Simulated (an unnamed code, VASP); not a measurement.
## One calculation of Ga4SeS, two programs

INCAR

```
ALGO = Normal
EDIFF = 1E-6
EDIFFG = -0.04
ENCUT = 600
GGA = PE
IBRION = 2
ISIF = 3
ISMEAR = 0
LASPH = T
LCHARG = F
LREAL = F
LWAVE = F
NELM = 100
NSW = 90
PREC = Accurate
SIGMA = 0.1
```

The input KPOINTS:

```
k-points
0
Gamma
  4 4 2
```

The input POSCAR:

```
Ga4SeS
1.0
    4.3870661000      0.0000000000      0.0000000000
    0.0000000000      4.3870661000      0.0000000000
    0.0000000000      0.0000000000      7.7826974000
Ga Se S
4 1 1
Direct
    0.5000000000      0.5000000000      0.7406146400
    0.5000000000      0.5000000000      0.2593853600
    0.5000000000      0.0000000000      0.5000000000
    0.0000000000      0.5000000000      0.5000000000
    0.5000000000      0.5000000000      0.5000000000
    0.5000000000      0.5000000000      0.0000000000
```

Input for the unnamed code:

```yaml
crystal:
  lattice:
    - [4.3870661, 0.0, 0.0]
    - [0.0, 4.3870661, 0.0]
    - [0.0, 0.0, 7.7826974]
  atoms:
    - { symbol: Ga, position: [0.5, 0.5, 0.74061464] }
    - { symbol: Ga, position: [0.5, 0.5, 0.25938536] }
    - { symbol: Ga, position: [0.5, 0.0, 0.5] }
    - { symbol: Ga, position: [0.0, 0.5, 0.5] }
    - { symbol: Se, position: [0.5, 0.5, 0.5] }
    - { symbol: S, position: [0.5, 0.5, 0.0] }
basis:
  ecutwfc: 420
kpoints:
  mp_grid: { grid: [4, 4, 2] }
hamiltonian:
  xc: pbe
scf:
  occupations: { method: gaussian, width: 0.1 }
  lower_state_search: "off"
output:
  forces: true
  stress: true
  eigenvalues: true
relax:
  adjacent_minimum: "off"
  f_tol: 0.04
  max_steps: 70
  cell: { stress_tol: 0.4 }
```

Alike in both runs: task relaxation of cell and atoms; functional PBE; k mesh 4 × 4 × 2; occupations gaussian, width 0.1 eV; no spin polarisation.

|  | VASP | unnamed code |
| --- | --- | --- |
| version | VASP 6.6.1 | unnamed code |
| potentials or method | VASP PAW PBE potentials, release 64 (Ga_d, Se, S), cutoff 600 eV | scalar-relativistic, plane waves, PAW |
| valence electrons in the cell | 64 | 74 |

VASP gave:

* gap on the k mesh at the Fermi level, each at its own relaxed structure (eV): none
* relaxed volume (Å³/atom): 55.85
* relaxed cell length with the largest relative difference (Å): 12.453

Which values does the unnamed code return?

gap on the k mesh at the Fermi level, each at its own relaxed structure (eV): none; relaxed volume (Å³/atom): 46.18; relaxed cell length with the largest relative difference (Å): 10.278.

A gap of «none» marks a metal or a gap that the smearing closes. One of these differences is far larger than is usual between the two programs; its cause wasn't traced. VASP's potentials hold 64 valence electrons a cell and the unnamed code's 74, so a difference there can come from the potentials and not from the codes.

The k mesh is coarse, so the values compare programs but aren't converged. Noted on VASP's run: the volume moved by over 15 %.

Time and hardware:

- unnamed code: 36 s of wall time on 1 thread of an AMD EPYC 9R45 (Zen 5), started by `dft run input.yaml --threads 1 --pin off --max-ram 2560MiB --backend cpu --events-out ev --progress --plain --runs-dir out`.

Each run was timed once on a shared host, so it is rough. The unnamed code's time covers its whole relaxation, of 14 steps. The unnamed code was a development build. These times show the scale of the cost.
